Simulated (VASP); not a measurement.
# BAs in VASP: settings compared, part 2 of 2

VASP 6.6.1.

**4. Single point, HSE06 (strain along [111] -1.0%)**

Contents of POSCAR:

```
BAs
1.0
   -0.0159457840      2.3759218234      2.3759218234
    2.3759218234     -0.0159457840      2.3759218234
    2.3759218234      2.3759218234     -0.0159457840
B As
1 1
Direct
   -0.0002922511     -0.0002922511     -0.0002922511
    0.2502922511      0.2502922511      0.2502922511
```

Contents of INCAR.step1:

```
PREC = Accurate
ENCUT = 520
EDIFF = 1E-5
ISMEAR = 0
SIGMA = 0.01
LREAL = False
LASPH = True
NELM = 100
ALGO = Normal
ISIF = 2
LWAVE = True
LCHARG = False
NBANDS = 11
GGA = PE
```

Contents of INCAR.step2:

```
PREC = Accurate
ENCUT = 520
EDIFF = 1E-6
ISMEAR = 0
SIGMA = 0.01
LREAL = False
LASPH = True
NELM = 100
ALGO = Normal
ISIF = 2
LWAVE = False
LCHARG = False
GGA = PE
LHFCALC = True
HFSCREEN = 0.2079
PRECFOCK = Normal
NBANDS = 11
ISTART = 1
```

Contents of KPOINTS:

```
regular mesh
0
Gamma
  6 6 6
```

Potentials or basis: VASP PAW PBE potentials, release 64 (B, As).

Launch:

```
> cat potpaw_PBE.64/B/POTCAR potpaw_PBE.64/As/POTCAR > POTCAR
> cp INCAR.step1 INCAR
> mpirun -np 1 vasp_std > vasp.out
> cp INCAR.step2 INCAR
> mpirun -np 1 vasp_std > vasp.out
```

OUTCAR:

```text
PREC = Accurate
   ENCUT = 520
   EDIFF = 1E-6
   ISMEAR = 0
   LREAL = False
   LASPH = True
   NELM = 100
   ISIF = 2
   GGA = PE
   LHFCALC = True
   HFSCREEN = 0.2079
   PRECFOCK = Normal
   ISTART = 1

 ion  position               nearest neighbor table
   1  1.000  1.000  1.000-   2 2.06   2 2.07   2 2.07   2 2.07
   2  0.250  0.250  0.250-   1 2.06   1 2.07   1 2.07   1 2.07

  LATTYP: Found a trigonal (rhomboedric) cell.
 ALAT       =     3.3600987024
 COS(alpha) =     0.4932774813

[... 533 lines left out ...]

------------------------ aborting loop because EDIFF is reached ----------------------------------------

  FORCE on cell =-STRESS in cart. coord.  units (eV):
  Direction    XX          YY          ZZ          XY          YZ          ZX
  --------------------------------------------------------------------------------------
  -------------------------------------------------------------------------------------
  Total        0.0509623      0.0509623      0.0509623      0.1823699      0.1823699      0.1823699
  in kB        3.0135831      3.0135831      3.0135831     10.7841803     10.7841803     10.7841803
  external PRESSURE =       3.0135831 kB  Pullay stress =       0.0000000 kB

 VOLUME and BASIS-vectors are now :
 -----------------------------------------------------------------------------
  energy-cutoff  :      520.00
  volume of cell :       27.09
      direct lattice vectors                 reciprocal lattice vectors
    -0.015945784  2.375921823  2.375921823    -0.208337826  0.209745514  0.209745514
     2.375921823 -0.015945784  2.375921823     0.209745514 -0.208337826  0.209745514
     2.375921823  2.375921823 -0.015945784     0.209745514  0.209745514 -0.208337826

 POSITION                                       TOTAL-FORCE (eV/Angst)
 -----------------------------------------------------------------------------------
      4.73451      4.73451      4.73451        -0.002093     -0.002093     -0.002093
      1.18536      1.18536      1.18536         0.002093      0.002093      0.002093
 -----------------------------------------------------------------------------------
    total drift:                                0.000066      0.000065      0.000064

  FREE ENERGIE OF THE ION-ELECTRON SYSTEM (eV)
  ---------------------------------------------------
  free  energy   TOTEN  =       -13.2408388847 eV

  energy  without entropy=      -13.2408388847  energy(sigma->0) =      -13.24083888
```

It took 23 min on 1 thread of Intel Xeon 8259CL, shared host; peak memory 0.28 GiB.

Results:

* Free energy: -13.2408 eV
* Pressure: 0.3 GPa
* Largest force: 0.004 eV/Å
* Band gap on the k mesh: 1.89 eV (least direct gap 4.01 eV)

Forces in eV/Å, atoms in the order of the input:
```
B   -0.002 -0.002 -0.002
As   0.002  0.002  0.002
```

Levels at points of the mesh, in eV from the valence-band top:
| k point | band 2 | band 3 | band 4 | band 5 | band 6 | band 7 |
| --- | --- | --- | --- | --- | --- | --- |
| (0.00, 0.00, 0.00) | -0.08 | -0.08 | 0.00 | 4.01 | 4.01 | 4.17 |
| (0.50, 0.00, 0.00) | -9.79 | -2.04 | -2.01 | 3.59 | 5.63 | 5.72 |
| (0.50, 0.50, 0.00) | -9.57 | -4.59 | -4.48 | 1.97 | 2.14 | 12.92 |
| (0.50, 0.50, 0.50) | -9.79 | -2.12 | -2.12 | 3.41 | 5.59 | 5.59 |

Caveat: the cell differs from its parent crystal (strain along [111] -1.0%); the PAW data sets were made with another functional, which shifts forces and pressure a little. A k mesh can miss the band edges.

**5. Single point, HSE06 (shear xy strain -3.0%)**

Contents of POSCAR:

```
BAs
1.0
   -0.0358780141      2.3918676074      2.3918676074
    2.3918676074     -0.0358780141      2.3918676074
    2.3559895933      2.3559895933      0.0000000000
B As
1 1
Direct
   -0.0012130161     -0.0012130161      0.0012130161
    0.2512130161      0.2512130161      0.2487869839
```

Contents of INCAR.step1:

```
PREC = Accurate
ENCUT = 520
EDIFF = 1E-5
ISMEAR = 0
SIGMA = 0.01
LREAL = False
LASPH = True
NELM = 80
ALGO = Normal
ISIF = 2
LWAVE = True
GGA = PE
NBANDS = 11
```

Contents of INCAR.step2:

```
PREC = Accurate
ENCUT = 520
EDIFF = 1E-6
ISMEAR = 0
SIGMA = 0.01
LREAL = False
LASPH = True
NELM = 80
ALGO = Normal
ISIF = 2
LWAVE = False
LCHARG = True
GGA = PE
LHFCALC = True
HFSCREEN = 0.2079
PRECFOCK = Normal
LELF = True
LVHAR = True
ISTART = 1
NBANDS = 11
```

Contents of KPOINTS:

```
Automatic mesh
0
Gamma
  6 6 6
```

Potentials or basis: VASP PAW PBE potentials, release 64 (B, As).

Launch:

```
> cat potpaw_PBE.64/B/POTCAR potpaw_PBE.64/As/POTCAR > POTCAR
> cp INCAR.step1 INCAR
> mpirun -np 1 vasp_std > vasp.out
> cp INCAR.step2 INCAR
> mpirun -np 1 vasp_std > vasp.out
```

OUTCAR:

```text
PREC = Accurate
   ENCUT = 520
   EDIFF = 1E-6
   ISMEAR = 0
   LREAL = False
   LASPH = True
   NELM = 80
   ISIF = 2
   GGA = PE
   LHFCALC = True
   HFSCREEN = 0.2079
   PRECFOCK = Normal
   ISTART = 1

 ion  position               nearest neighbor table
   1  0.999  0.999  0.001-   2 2.06   2 2.06   2 2.09   2 2.09
   2  0.251  0.251  0.249-   1 2.06   1 2.06   1 2.09   1 2.09

  LATTYP: Found a body centered orthorhombic cell.
 ALAT       =     3.3318724357
 B/A-ratio  =     1.0304568528
 C/A-ratio  =     1.4357498095

  Lattice vectors:

 A1 = (   0.0358780141,  -2.3918676074,  -2.3918676074)
 A2 = (  -0.0358780141,   2.3918676074,  -2.3918676074)
 A3 = (   2.3918676074,  -0.0358780141,   2.3918676074)

Analysis of symmetry for initial positions (statically):
=====================================================================
 Subroutine PRICEL returns:
 Original cell was already a primitive cell.

 Routine SETGRP: Setting up the symmetry group for a
 body centered orthorhombic supercell.

 Subroutine GETGRP returns: Found  4 space group operations
 (whereof  4 operations were pure point group operations)
 out of a pool of  8 trial point group operations.

The static configuration has the point symmetry C_2v.

Analysis of symmetry for dynamics (positions and initial velocities):
=====================================================================
 Subroutine PRICEL returns:
 Original cell was already a primitive cell.

 Routine SETGRP: Setting up the symmetry group for a
 body centered orthorhombic supercell.

 Subroutine GETGRP returns: Found  4 space group operations
 (whereof  4 operations were pure point group operations)
 out of a pool of  8 trial point group operations.

The dynamic configuration has the point symmetry C_2v.

 Subroutine INISYM returns: Found  4 space group operations
 (whereof  4 operations are pure point group operations),
 and found     1 'primitive' translations

[... 128 lines left out ...]
   HFSCREENC=   0.2079 screening length for correlation (either q_TF or 0.3 A-1)
   ENCUTFOCK=  -1.0 apply spherical cutoff to Coloumb kernel
   IVDW    =     0    specifies the selected vdW correction
   LEPSILON=     F    determine dielectric tensor
   LRPA    =     F    only Hartree local field effects (RPA)
 non-spin polarized calculation
 Gauss-broadening in eV      SIGMA  =   0.01
  energy-cutoff  :      520.00
  volume of cell :       27.36
 maximum number of plane-waves:       747
 NGX is ok and might be reduce to    28
  NGX = 20; NGY = 20; NGZ = 20

 number of electron       8.0000000 magnetization

 Free energy of the ion-electron system (eV)
  ---------------------------------------------------
  ext. energy  EPLUGINS =         0.00000000
  ---------------------------------------------------
  free energy    TOTEN  =       -13.22992845 eV

  energy without entropy =      -13.22992845  energy(sigma->0) =      -13.22992845

 E-fermi :   5.8428     XC(G=0):  -8.7470

 val. band max:        5.7873222496   @ k =   0.0000   0.0000   0.0000
 cond. band min:       7.4669728486   @ k =   0.5000   0.5000   0.0000
 fundamental gap:      1.6796505990
 Fermi energy:         5.8428080069

 k-point     1 :       0.0000    0.0000    0.0000
  band No.  band energies     occupation
      1     -11.2443      2.00000
      2       5.5639      2.00000
      3       5.6584      2.00000
      4       5.7873      2.00000
      5       9.5325      0.00000
      6       9.6902      0.00000
      7      10.0350      0.00000
      8      11.5865      0.00000
      9      16.2904      0.00000
     10      19.6994      0.00000
     11      19.7181      0.00000
[... 309 lines left out ...]
 k-point    24 :       0.5000    0.5000    0.1667
  band No.  band energies     occupation
      1      -7.2005      2.00000
      2      -2.8086      2.00000
      3       0.3427      2.00000
      4       1.4744      2.00000
      5       7.9377      0.00000
      6      10.7941      0.00000
      7      16.2712      0.00000
      8      16.5367      0.00000
      9      19.3680      0.00000
     10      22.4019      0.00000
     11      23.4298      0.00000

 [... further k-points ...]

------------------------ aborting loop because EDIFF is reached ----------------------------------------

  FORCE on cell =-STRESS in cart. coord.  units (eV):
  Direction    XX          YY          ZZ          XY          YZ          ZX
  --------------------------------------------------------------------------------------
  -------------------------------------------------------------------------------------
  Total       -0.1736710     -0.1736710     -0.2010153      0.8112107      0.0000000      0.0000000
  in kB      -10.1693723    -10.1693723    -11.7705295     47.5007635      0.0000000      0.0000000
  external PRESSURE =     -10.7030914 kB  Pullay stress =       0.0000000 kB

 VOLUME and BASIS-vectors are now :
 -----------------------------------------------------------------------------
  energy-cutoff  :      520.00
  volume of cell :       27.36
      direct lattice vectors                 reciprocal lattice vectors
    -0.035878014  2.391867607  2.391867607    -0.205952385  0.205952385  0.209041670
     2.391867607 -0.035878014  2.391867607     0.205952385 -0.205952385  0.209041670
     2.355989593  2.355989593  0.000000000     0.212225046  0.212225046 -0.209041670

 POSITION                                       TOTAL-FORCE (eV/Angst)
 -----------------------------------------------------------------------------------
      2.35599      2.35599      4.77793        -0.000000     -0.000000     -0.009334
      1.17799      1.17799      1.20174         0.000000      0.000000      0.009334
 -----------------------------------------------------------------------------------
    total drift:                                0.000000      0.000000      0.000218

  FREE ENERGIE OF THE ION-ELECTRON SYSTEM (eV)
  ---------------------------------------------------
  free  energy   TOTEN  =       -13.2299284503 eV

  energy  without entropy=      -13.2299284503  energy(sigma->0) =      -13.22992845
```

OUTCAR.step1:

```text
PREC = Accurate
   ENCUT = 520
   EDIFF = 1E-5
   ISMEAR = 0
   LREAL = False
[... 561 lines left out ...]
      2.35599      2.35599      4.77793        -0.000000     -0.000000     -0.026500
      1.17799      1.17799      1.20174         0.000000      0.000000      0.026500
 -----------------------------------------------------------------------------------
    total drift:                               -0.000000     -0.000000      0.000572

  FREE ENERGIE OF THE ION-ELECTRON SYSTEM (eV)
  ---------------------------------------------------
  free  energy   TOTEN  =       -11.3783498686 eV

  energy  without entropy=      -11.3783498686  energy(sigma->0) =      -11.37834987
```

Wall time 40 min (1 thread of Intel Xeon 8259CL, shared host); peak memory 0.28 GiB.

What came out:

| Quantity | Value |
| --- | --- |
| Free energy | -13.2299 eV |
| Pressure | -1.1 GPa |
| Largest force | 0.009 eV/Å |
| Band gap on the k mesh | 1.68 eV (least direct gap 3.75 eV) |

Forces on the atoms (eV/Å):
```
B    0.000  0.000 -0.009
As   0.000  0.000  0.009
```

Caveat: the cell differs from its parent crystal (shear xy strain -3.0%); the PAW data sets were made with another functional, which shifts forces and pressure a little. A k mesh can miss the band edges.

**6. The runs side by side**

| level | cell | k mesh | smearing | grid for exact exchange (PRECFOCK) | share of exact exchange | screening parameter | gap on the mesh (eV) | pressure (GPa) | largest force (eV/Å) |
| --- | --- | --- | --- | --- | --- | --- | --- | --- | --- |
| PBE | a = 3.360 Å, angles 60.4°, 2 atoms | 10 × 10 × 10 | fermi-dirac 0.02 eV | - | - | - | 1.11 | 4.3 | 0.01 |
| r2SCAN | a = 3.378, b = 3.378, c = 3.366 Å, angles 60.1, 60.1, 59.8°, 2 atoms | 10 × 10 × 10 | gaussian 0.01 eV | - | - | - | 1.31 | 1.3 | - |
| HSE06 | a = 3.360 Å, angles 60.4°, 2 atoms | 6 × 6 × 6 | gaussian 0.01 eV | Normal | 0.25 | 0.2079 1/Å | 1.89 | 0.3 | - |
| HSE06 | a = 3.383, b = 3.383, c = 3.332 Å, angles 60.5, 60.5, 61.0°, 2 atoms | 6 × 6 × 6 | gaussian 0.01 eV | Normal | 0.25 | 0.2079 1/Å | 1.68 | -1.1 | 0.01 |

Alike in all rows: task single point; potentials or basis VASP PAW PBE potentials, release 64 (B, As); no spin polarisation; cutoff (eV) 520.

Caveats: the PAW data sets were made with another functional, which shifts forces and pressure a little (at least some runs); the cell stands under pressure (at least some runs).

Absolute energies hang on the potentials; compare differences alone.
